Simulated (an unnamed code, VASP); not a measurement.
## SiC: VASP beside the unnamed code

File INCAR:

```
PREC = Accurate
ENCUT = 520
EDIFF = 1E-6
ISMEAR = 0
SIGMA = 0.05
LREAL = False
LASPH = True
NELM = 100
ALGO = Normal
ISIF = 2
LWAVE = False
LCHARG = False
GGA = PE
NBANDS = 26
```

The input KPOINTS:

```
Automatic mesh
0
Gamma
  10 10 3
```

Contents of POSCAR:

```
SiC
1.0
   -3.0759982064      0.0000000000      0.0000000000
   -1.5379991032     -2.6638925888      0.0000000000
   -3.8448439581     -2.2198216942     10.0960000000
Si C
4 4
Direct
   -0.2114365417     -0.2114365417      0.6537500000
    0.2052134583      0.2052134583      0.1537500000
   -0.0864282083     -0.0864282083      0.9037500000
    0.3302217917      0.3302217917      0.4037500000
   -0.3718467917     -0.3718467917      0.8462500000
    0.0448032083      0.0448032083      0.3462500000
    0.5864615417      0.5864615417      0.0962500000
    0.1698115417      0.1698115417      0.5962500000
```

Input for the unnamed code:

```yaml
crystal:
  lattice:
    - [-3.0759982064, 0.0, 0.0]
    - [-1.5379991032, -2.6638925888, 0.0]
    - [-3.8448439581, -2.2198216942, 10.096]
  atoms:
    - { symbol: Si, position: [-0.2114365417, -0.2114365417, 0.65375] }
    - { symbol: Si, position: [0.2052134583, 0.2052134583, 0.15375] }
    - { symbol: Si, position: [-0.0864282083, -0.0864282083, 0.90375] }
    - { symbol: Si, position: [0.3302217917, 0.3302217917, 0.40375] }
    - { symbol: C, position: [-0.3718467917, -0.3718467917, 0.84625] }
    - { symbol: C, position: [0.0448032083, 0.0448032083, 0.34625] }
    - { symbol: C, position: [0.5864615417, 0.5864615417, 0.09625] }
    - { symbol: C, position: [0.1698115417, 0.1698115417, 0.59625] }
basis:
  ecutwfc: 420
kpoints:
  mp_grid: { grid: [10, 10, 3] }
hamiltonian:
  xc: pbe
scf:
  occupations: { method: gaussian, width: 0.05 }
output:
  forces: true
  stress: true
  eigenvalues: true
```

Alike in both runs: task single point; functional PBE; k mesh 10 × 10 × 3; occupations gaussian, width 0.05 eV; no spin polarisation.

```csv
,VASP,unnamed code
version,VASP 6.6.1,unnamed code
potentials or method,"VASP PAW PBE potentials, release 64 (Si, C)","scalar-relativistic, plane waves, PAW"
plane-wave cutoff (eV),520,420
valence electrons in the cell,32,32
```

VASP gave:

* gap on the k mesh at the Fermi level (eV): 1.72
* least direct gap on the mesh (eV): 3.05
* pressure (GPa): 3.2
* traceless stress, the component that is largest in VASP (GPa): -10.63
* rms of the force components (eV/Å): 0.733

Task: What did the unnamed code give for the same quantities?

Result: gap on the k mesh at the Fermi level (eV): 1.72; least direct gap on the mesh (eV): 3.06; pressure (GPa): 3.2; traceless stress, the component that is largest in VASP (GPa): -10.61; rms of the force components (eV/Å): 0.733.

Atom by atom the forces differ by 0.002 eV/Å (rms over components).

Run times:

- unnamed code: 7.5 s of wall time on 2 threads of an Arm Neoverse V1, started by `dft run input.yaml --threads 2 --pin off --max-ram 5120MiB --backend cpu --events-out ev --progress --plain --runs-dir out`.

Each run was timed once on a shared host, so it is rough. A time includes anything else that the run computed. The unnamed code was a development build. These times show the scale of the cost.
